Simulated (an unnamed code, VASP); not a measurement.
Ta4H3 in VASP and in the unnamed code

```
Ta H
1.0
     4.29867    0.00000    0.00000
     0.00000    4.29867    0.00000
     0.00000    0.00000    4.29867
Ta H
4 3
Direct
  0.00000 0.00000 0.00000
  0.50000 0.00000 0.50000
  0.50000 0.50000 0.00000
  0.00000 0.50000 0.50000
  0.50000 0.00000 0.00000
  0.00000 0.50000 0.00000
  0.00000 0.00000 0.50000
```

Change from the starting cell: built by hand: vacancy-ordered rocksalt M4X3 (Pm-3m, No. 221).

Alike in both runs: functional PBE; k mesh 4 × 4 × 4; occupations gaussian, width 0.2 eV; no spin polarisation.

The unnamed code relaxed the structure, and its values are those at the end. VASP's run is a single point on that final structure, the one shown.

|  | VASP | unnamed code |
| --- | --- | --- |
| version | VASP 6.6.1 | unnamed code |
| potentials or method | VASP PAW PBE potentials, release 64 (Ta_pv, H) | scalar-relativistic, plane waves, PAW |
| plane-wave cutoff (eV) | 500 | 420 |
| valence electrons in the cell | 47 | 55 |

```tsv
	VASP	unnamed code	unnamed code less VASP
gap on the k mesh at the Fermi level (eV)	none	none	-
pressure (GPa)	-0.2	-0.2	-0.05
```

A gap of «none» marks a metal or a gap that the smearing closes. The functional is the same, so the differences come from potentials, cutoffs and numerics. VASP's potentials hold 47 valence electrons a cell and the unnamed code's 55, so a difference there can come from the potentials and not from the codes.

The k mesh is coarse, so the values compare programs but aren't converged. Neither program's run includes spin-orbit coupling.

Cost of the runs:

|  | VASP | unnamed code |
| --- | --- | --- |
| wall time | not given | 9.2 s |
| run on | 1 core | 1 thread |
| processor | Intel Xeon 8259CL | Intel Xeon Platinum 8488C (Sapphire Rapids) |
| launch command | `mpirun -np 1 vasp_std > vasp.out` | `dft run input.yaml --threads 1 --pin off --max-ram 2560MiB --backend cpu --events-out ev --progress --plain --runs-dir out` |

Each time is that of a single run on a host shared with other jobs, which can slow it. The unnamed code's time covers its whole relaxation, of 5 steps. The unnamed code was a development build. These times show the scale of the cost.
